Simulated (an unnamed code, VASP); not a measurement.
Two plane-wave programs on Ga2BAs3

```
CELL_PARAMETERS angstrom
4.55488 0.00000 0.00000
-2.27744 3.94464 0.00000
0.00000 0.00000 9.47147
ATOMIC_POSITIONS crystal
Ga 0.00000 0.00000 0.75023
Ga 0.00000 0.00000 0.42632
B 0.00000 0.00000 0.96303
As 0.33333 0.66667 0.61166
As 0.66667 0.33333 0.61166
As 0.00000 0.00000 0.15229
```

Alike in both runs: functional PBE; k mesh 5 × 5 × 2; occupations gaussian, width 0.2 eV; no spin polarisation.

The unnamed code relaxed the structure, and its values are those at the end. VASP's run is a single point on that final structure, the one shown.

```csv
,VASP,unnamed code
version,VASP 6.6.1,unnamed code
potentials or method,"VASP PAW PBE potentials, release 64 (Ga_d, B, As)","scalar-relativistic, plane waves, PAW"
plane-wave cutoff (eV),500,420
valence electrons in the cell,44,74
```

```tsv
	VASP	unnamed code	unnamed code less VASP
gap on the k mesh at the Fermi level (eV)	none	none	-
pressure (GPa)	0.4	0.2	-0.13
rms of the force components (eV/Å)	0.046	0.006	-0.0396
```

A gap of «none» marks a metal or a gap that the smearing closes. The functional is the same, so the differences come from potentials, cutoffs and numerics. VASP's potentials hold 44 valence electrons a cell and the unnamed code's 74, so a difference there can come from the potentials and not from the codes.

How long it took:

- unnamed code: 114 s of wall time on 1 thread of an Intel Xeon Platinum 8259CL (Skylake/Cascade Lake), started by `dft run input.yaml --threads 1 --pin off --max-ram 2560MiB --backend cpu --events-out ev --progress --plain --runs-dir out`.

Each run was timed once on a shared host, so it is rough. The unnamed code's time covers its whole relaxation, of 11 steps. The unnamed code was a development build.
